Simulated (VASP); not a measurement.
# HfMo2As4 (R-3m) in VASP: a series of runs

HfMo2As4 is run at these levels: PBE; tasks: single point.

Everything below comes from runs of VASP 6.6.1. Logs are shortened: lines on timing, memory, paths and dates and some standing lists are left out, and cuts for length are marked.

**1. The cell of the first run**

It takes space group R-3m (No. 166, trigonal). Conventional cell: a = 5.916 Å, b = 5.916 Å, c = 12.945 Å, α = 90.00°, β = 90.00°, γ = 120.00°. Hf (site symmetry -3m) has 6 As at 2.75 Å and 6 Mo at 3.43 Å within 3.6 Å. Mo (site symmetry 3m) has 4 As at 2.47 to 2.51 Å and 3 Hf at 3.43 Å and 3 Mo at 3.47 Å within 3.5 Å. Within 3.3 Å of As (site symmetry 2/m) lie 2 Mo at 2.51 Å and 2 Hf at 2.75 Å and 6 As at 2.96 Å. As (site symmetry -3m) has 2 Mo at 2.47 Å and 6 As at 2.96 Å within 3.3 Å.

The cell was generated, and may not be a known phase.

**2. Single point, PBE**

Contents of INCAR:

```
PREC = Accurate
ENCUT = 500
EDIFF = 1E-6
ISMEAR = 0
SIGMA = 0.2
LREAL = False
LASPH = True
NELM = 120
ALGO = Normal
ISIF = 2
LWAVE = False
LCHARG = False
GGA = PE
NBANDS = 38
GGA_COMPAT = False
```

Contents of KPOINTS:

```
Automatic mesh
0
Gamma
  4 4 4
```

Contents of POSCAR:

```
HfMo2As4
1.0
    2.9579527556      1.7077748183      4.3150301649
   -2.9579527556      1.7077748183      4.3150301649
    0.0000000000     -3.4155496408      4.3150301632
Hf Mo As
1 2 4
Direct
    0.5000000000      0.5000000000      0.5000000000
    0.1907455559      0.1907455559      0.1907455559
    0.8092544441      0.8092544441      0.8092544441
    0.5000000000      0.5000000000      0.0000000000
    0.0000000000      0.5000000000      0.5000000000
    0.5000000000      0.0000000000      0.5000000000
    0.0000000000      0.0000000000      0.0000000000
```

Potentials or basis: VASP PAW PBE potentials, release 64 (Hf_pv, Mo_sv, As).

On the command line:

```
$ cat potpaw_PBE.64/Hf_pv/POTCAR potpaw_PBE.64/Mo_sv/POTCAR potpaw_PBE.64/As/POTCAR > POTCAR
$ mpirun -np 1 vasp_std > vasp.out
```

OUTCAR:

```text
PREC = Accurate
   ENCUT = 500
   EDIFF = 1E-6
   ISMEAR = 0
   LREAL = False
   LASPH = True
   NELM = 120
   ISIF = 2
   GGA = PE

 ion  position               nearest neighbor table
   1  0.500  0.500  0.500-   4 2.75   4 2.75   6 2.75   5 2.75   6 2.75   5 2.75   3 3.43   2 3.43
                             3 3.43   2 3.43   3 3.43   2 3.43
   2  0.191  0.191  0.191-   7 2.47   6 2.51   5 2.51   4 2.51   1 3.43   1 3.43   1 3.43   3 3.47
                             3 3.47   3 3.47
   3  0.809  0.809  0.809-   7 2.47   6 2.51   5 2.51   4 2.51   1 3.43   1 3.43   1 3.43   2 3.47
                             2 3.47   2 3.47
   4  0.500  0.500  0.000-   2 2.51   3 2.51   1 2.75   1 2.75
   5  0.000  0.500  0.500-   2 2.51   3 2.51   1 2.75   1 2.75
   6  0.500  0.000  0.500-   2 2.51   3 2.51   1 2.75   1 2.75
   7  0.000  0.000  0.000-   2 2.47   3 2.47

  LATTYP: Found a trigonal (rhomboedric) cell.
 ALAT       =     5.5032231154
 COS(alpha) =     0.4221990910

  Lattice vectors:

 A1 = (   2.9579527556,   1.7077748183,   4.3150301649)
 A2 = (  -2.9579527556,   1.7077748183,   4.3150301649)
 A3 = (   0.0000000000,  -3.4155496408,   4.3150301632)

Analysis of symmetry for initial positions (statically):
=====================================================================
 Subroutine PRICEL returns:
 Original cell was already a primitive cell.

 Routine SETGRP: Setting up the symmetry group for a
 trigonal (rhombohedral) supercell.

 Subroutine GETGRP returns: Found 12 space group operations
 (whereof 12 operations were pure point group operations)
 out of a pool of 12 trial point group operations.

The static configuration has the point symmetry D_3d.

Analysis of symmetry for dynamics (positions and initial velocities):
=====================================================================
 Subroutine PRICEL returns:
 Original cell was already a primitive cell.

 Routine SETGRP: Setting up the symmetry group for a
 trigonal (rhombohedral) supercell.

 Subroutine GETGRP returns: Found 12 space group operations
 (whereof 12 operations were pure point group operations)
 out of a pool of 12 trial point group operations.

The dynamic configuration has the point symmetry D_3d.

 Subroutine INISYM returns: Found 12 space group operations
 (whereof 12 operations are pure point group operations),
 and found     1 'primitive' translations

----------------------------------------------------------------------------------------

                                     Primitive cell

  volume of cell :     130.7847

  direct lattice vectors                    reciprocal lattice vectors
     2.957952756  1.707774818  4.315030165     0.169035830  0.097592882  0.077249363
    -2.957952756  1.707774818  4.315030165    -0.169035830  0.097592882  0.077249363
     0.000000000 -3.415549641  4.315030163     0.000000000 -0.195185764  0.077249363

  length of vectors
     5.503223115  5.503223115  5.503223115     0.209916523  0.209916523  0.209916523

  position of ions in fractional coordinates (direct lattice)
     0.500000000  0.500000000  0.500000000
     0.190745556  0.190745556  0.190745556
     0.809254444  0.809254444  0.809254444
     0.500000000  0.500000000  1.000000000
     0.000000000  0.500000000  0.500000000
     0.500000000  0.000000000  0.500000000
     0.000000000  0.000000000  0.000000000

  ion indices of the primitive-cell ions
   primitive index   ion index
                 1           1
                 2           2
                 3           3
                 4           4
                 5           5
                 6           6
                 7           7

----------------------------------------------------------------------------------------

 KPOINTS: Automatic mesh

Automatic generation of k-mesh.
 Grid dimensions read from file:
 generate k-points for:    4    4    4

 Generating k-lattice:

  Cartesian coordinates                     Fractional coordinates (reciprocal lattice)
     0.042258958  0.024398221  0.019312341     0.250000000  0.000000000  0.000000000
    -0.042258958  0.024398221  0.019312341     0.000000000  0.250000000  0.000000000
     0.000000000 -0.048796441  0.019312341    -0.000000000 -0.000000000  0.250000000

  Length of vectors
     0.052479131  0.052479131  0.052479131

  Shift w.r.t. Gamma in fractional coordinates (k-lattice)
     0.000000000  0.000000000  0.000000000

 Subroutine IBZKPT returns following result:
 ===========================================

 Found     13 irreducible k-points:

 Following reciprocal coordinates:
            Coordinates               Weight
  0.000000  0.000000  0.000000      1.000000
  0.250000 -0.000000  0.000000      6.000000
  0.500000 -0.000000  0.000000      3.000000
  0.250000  0.250000  0.000000      6.000000
  0.500000  0.250000  0.000000     12.000000
 -0.250000  0.250000  0.000000      6.000000
  0.500000  0.500000  0.000000      3.000000
  0.250000  0.250000  0.250000      2.000000
  0.500000  0.250000  0.250000      6.000000
 -0.250000  0.250000  0.250000      6.000000
  0.500000  0.500000  0.250000      6.000000
 -0.250000  0.500000  0.250000      6.000000
  0.500000  0.500000  0.500000      1.000000
   k-points           NKPTS =     13   k-points in BZ     NKDIM =     13   number of bands    NBANDS=     38
   number of dos      NEDOS =    301   number of ions     NIONS =      7
   total plane-waves  NPLWV =  64000
   dimension x,y,z NGX =    40 NGY =   40 NGZ =   40
   dimension x,y,z NGXF=    80 NGYF=   80 NGZF=   80
   ions per type =               1   2   4
   NGX,Y,Z   is equivalent  to a cutoff of  12.08, 12.08, 12.08 a.u.
   NGXF,Y,Z  is equivalent  to a cutoff of  24.17, 24.17, 24.17 a.u.
 SYSTEM =  unknown system
   PREC   = accura    normal or accurate (medium, high low for compatibility)
   ISTART =      0    job   : 0-new  1-cont  2-samecut
   ICHARG =      2    charge: 1-file 2-atom 10-const
   ISPIN  =      1    spin polarized calculation?
   LNONCOLLINEAR =      F non collinear calculations
   LSORBIT =      F    spin-orbit coupling
   LASPH  =      T    aspherical Exc in radial PAW
   ENCUT  =  500.0 eV  36.75 Ry    6.06 a.u.  10.03 10.03 10.03*2*pi/ulx,y,z
   NELM   =    120;   NELMIN=  2; NELMDL= -5     # of ELM steps
   EDIFF  = 0.1E-05   stopping-criterion for ELM
   LREAL  =      F    real-space projection
   EDIFFG = 0.1E-04   stopping-criterion for IOM
   NSW    =      0    number of steps for IOM
   IBRION =     -1    ionic relax: 0-MD 1-quasi-New 2-CG
   NFREE  =      0    steps in history (QN), initial steepest desc. (CG)
   ISIF   =      2    stress and relaxation
   ISYM   =      2    0-nonsym 1-usesym 2-fastsym
   POTIM  = 0.5000    time-step for ionic-motion
   TEBEG  =    0.0;   TEEND  =   0.0 temperature during run
   PSTRESS=    0.0 pullay stress
   NELECT =      58.0000    total number of electrons
   NUPDOWN=      -1.0000    fix difference up-down
   EMIN   =  10.00;   EMAX   =-10.00  energy-range for DOS
   EFERMI =   0.00;   METHOD = LEGACY
   ISMEAR =     0;   SIGMA  =   0.20  broadening in eV -4-tet -1-fermi 0-gaus
   EFERMI_NEDOS =   21; number of points for ismear=-14 and -15
   IALGO  =     38    algorithm
   IMIX   =      4    mixing-type and parameters
     AMIX     =   0.40;   BMIX     =  1.00
     AMIX_MAG =   1.60;   BMIX_MAG =  1.00
  volume/ion in A,a.u.               =      18.68       126.08
  Fermi-wavevector in a.u.,A,eV,Ry     =   1.248433  2.359196 21.205831  1.558585
  Thomas-Fermi vector in A             =   2.382520
   LORBIT       =      0    0 simple, 1 ext, 2 COOP (PROOUT), +10 PAW based schemes
   GGA     = PE    functional components
   LHFCALC =     F    Hartree Fock is set to
   AEXX    =    0.0000 exact exchange contribution
   IVDW    =     0    specifies the selected vdW correction
   LEPSILON=     F    determine dielectric tensor
   LRPA    =     F    only Hartree local field effects (RPA)
 non-spin polarized calculation
 Gauss-broadening in eV      SIGMA  =   0.20
  energy-cutoff  :      500.00
  volume of cell :      130.78
 maximum number of plane-waves:      3352
   NGX = 21   NGY = 21   NGZ = 21

 number of electron      58.0000003 magnetization

 Free energy of the ion-electron system (eV)
  ---------------------------------------------------
  ext. energy  EPLUGINS =         0.00000000
  ---------------------------------------------------
  free energy    TOTEN  =       -48.29356522 eV

  energy without entropy =      -48.17129418  energy(sigma->0) =      -48.23242970

 E-fermi :   7.8279     XC(G=0): -11.3771

 val. band max:        7.7453318635   @ k =   0.2500   0.2500   0.0000
 cond. band min:       7.8665101224   @ k =   0.5000  -0.0000   0.0000
 fundamental gap:      0.1211782588
 Fermi energy:         7.8279142196

 k-point     1 :       0.0000    0.0000    0.0000
  band No.  band energies     occupation
      1     -53.3081      2.00000
      2     -53.3011      2.00000
      3     -27.5693      2.00000
      4     -27.5588      2.00000
      5     -27.3998      2.00000
      6     -27.3998      2.00000
[... 30 lines left out ...]
     37       9.8783      0.00000
     38      10.3516      0.00000

 k-point     2 :       0.2500   -0.0000    0.0000
  band No.  band energies     occupation
      1     -53.3072      2.00000
      2     -53.3020      2.00000
      3     -27.5683      2.00000
      4     -27.5605      2.00000
      5     -27.4027      2.00000
      6     -27.3945      2.00000
[... 30 lines left out ...]
     37      10.0952      0.00000
     38      10.2832      0.00000
[... 408 lines left out ...]
     37       9.9918      0.00000
     38      10.5865      0.00000

 k-point    13 :       0.5000    0.5000    0.5000
  band No.  band energies     occupation
      1     -53.3086      2.00000
      2     -53.3006      2.00000
      3     -27.5701      2.00000
      4     -27.5607      2.00000
      5     -27.4008      2.00000
      6     -27.4008      2.00000
[... 30 lines left out ...]
     37      11.8898      0.00000
     38      11.8898      0.00000

------------------------ aborting loop because EDIFF is reached ----------------------------------------

  FORCE on cell =-STRESS in cart. coord.  units (eV):
  Direction    XX          YY          ZZ          XY          YZ          ZX
  --------------------------------------------------------------------------------------
  -------------------------------------------------------------------------------------
  Total        0.5797568      0.5797568     -0.3374907      0.0000000      0.0000000      0.0000000
  in kB        7.1023081      7.1023081     -4.1344289      0.0000000      0.0000000      0.0000000
  external PRESSURE =       3.3567291 kB  Pullay stress =       0.0000000 kB

 VOLUME and BASIS-vectors are now :
 -----------------------------------------------------------------------------
  energy-cutoff  :      500.00
  volume of cell :      130.78
      direct lattice vectors                 reciprocal lattice vectors
     2.957952756  1.707774818  4.315030165     0.169035830  0.097592882  0.077249363
    -2.957952756  1.707774818  4.315030165    -0.169035830  0.097592882  0.077249363
     0.000000000 -3.415549641  4.315030163     0.000000000 -0.195185764  0.077249363

 POSITION                                       TOTAL-FORCE (eV/Angst)
 -----------------------------------------------------------------------------------
      0.00000     -0.00000      6.47255         0.000000     -0.000000     -0.000000
      0.00000     -0.00000      2.46922         0.000000      0.000000     -0.004545
      0.00000     -0.00000     10.47587         0.000000     -0.000000      0.004545
      0.00000      1.70777      4.31503         0.000000     -0.000000      0.000000
     -1.47898     -0.85389      4.31503        -0.000000     -0.000000      0.000000
      1.47898     -0.85389      4.31503        -0.000000     -0.000000     -0.000000
      0.00000      0.00000      0.00000         0.000000     -0.000000     -0.000000
 -----------------------------------------------------------------------------------
    total drift:                                0.000000      0.000000     -0.000000

  FREE ENERGIE OF THE ION-ELECTRON SYSTEM (eV)
  ---------------------------------------------------
  free  energy   TOTEN  =       -48.2935652247 eV

  energy  without entropy=      -48.1712941755  energy(sigma->0) =      -48.23242970
```

Run time: 69 s. Hardware: 1 thread of Intel Xeon 8481C, shared host; peak memory 0.27 GiB.

Results:

```
Free energy            : -48.2936 eV
Pressure               : 0.3 GPa
Largest force          : 0.005 eV/Å
Band gap on the k mesh : zero (bands 29 and 30 overlap by 0.12 eV)
```

Forces in eV/Å, atoms in the order of the input:
```
Hf   0.000  0.000  0.000
Mo   0.000  0.000 -0.005
Mo   0.000  0.000  0.005
As   0.000  0.000  0.000
As   0.000  0.000  0.000
As   0.000  0.000  0.000
As   0.000  0.000  0.000
```

Caveat: spin-orbit coupling is left out, which moves the levels of the heavy elements.

**3. Single point, PBE**

This run uses another cell than the first one, of 19.49 Å³/atom.

Contents of INCAR:

```
PREC     = Accurate       # precision mode
ENCUT    = 500            # plane-wave cutoff, eV
EDIFF    = 1E-6           # SCF threshold, eV
ISMEAR   = 0              # smearing method
SIGMA    = 0.2            # smearing width, eV
LREAL    = F              # projectors in reciprocal space
LASPH    = T              # aspherical terms in the spheres
NELM     = 120            # most SCF steps
ALGO     = Normal         # electronic algorithm
ISIF     = 2              # what is computed and relaxed
LWAVE    = F              # write WAVECAR
LCHARG   = T              # write CHGCAR
GGA      = PE             # functional
LELF     = T              # ELF
LVHAR    = T            
NBANDS   = 38             # bands
GGA_COMPAT= F
```

KPOINTS is that of step 2.

Contents of POSCAR:

```
HfMo2As4
1.0
    2.0637532894      1.1915085152      9.2488970227
   -2.0637532894      1.1915085152      9.2488970227
    0.0000000000     -2.3830170363      9.2488970220
Hf Mo As
1 2 4
Direct
    0.0000000000      0.0000000000      0.0000000000
    0.1041176295      0.1041176295      0.1041176295
    0.8958823705      0.8958823705      0.8958823705
    0.3864408963      0.3864408963      0.3864408963
    0.6135591037      0.6135591037      0.6135591037
    0.2006461531      0.2006461531      0.2006461531
    0.7993538469      0.7993538469      0.7993538469
```

Potentials or basis: VASP PAW PBE potentials, release 64 (Hf_pv, Mo_sv, As).

On the command line:

```
$ cat potpaw_PBE.64/Hf_pv/POTCAR potpaw_PBE.64/Mo_sv/POTCAR potpaw_PBE.64/As/POTCAR > POTCAR
$ mpirun -np 1 vasp_std > vasp.out
```

Run time: 8 min. Hardware: 1 thread of Intel Xeon 8481C, shared host; peak memory 0.69 GiB.

The run converged. Its results:

* Free energy: -51.0337 eV
* Pressure: 0.0 GPa
* Largest force: 0.053 eV/Å
* Band gap on the k mesh: zero (bands 29 and 30 overlap by 0.55 eV)

Forces on the atoms (eV/Å):
```
Hf   0.000  0.000  0.000
Mo   0.000  0.000  0.019
Mo   0.000  0.000 -0.019
As   0.000  0.000 -0.005
As   0.000  0.000  0.005
As   0.000  0.000 -0.053
As   0.000  0.000  0.053
```

Stress tensor (GPa, compression positive):
```
-0.03  0.00  0.00
 0.00 -0.03  0.00
 0.00  0.00  0.08
```

Levels at points of the mesh, in eV from the Fermi level:
```tsv
k point	band 27	band 28	band 29	band 30	band 31	band 32
(0.00, 0.00, 0.00)	-1.10	-1.10	-0.45	-0.36	0.88	0.88
(0.50, 0.00, 0.00)	-1.00	-0.37	-0.20	-0.18	0.29	0.42
(0.50, 0.50, 0.00)	-1.41	-0.73	-0.16	-0.14	0.25	0.71
(0.50, 0.50, 0.50)	-0.76	-0.76	-0.49	-0.49	0.13	0.46
```

Caveat: the k points lie up to 0.44 Å⁻¹ apart, too coarse for converged energies and pressures of a metal; spin-orbit coupling is left out, which moves the levels of the heavy elements.

The gap in the log of VASP goes by the Fermi energy; the results here count the filled bands.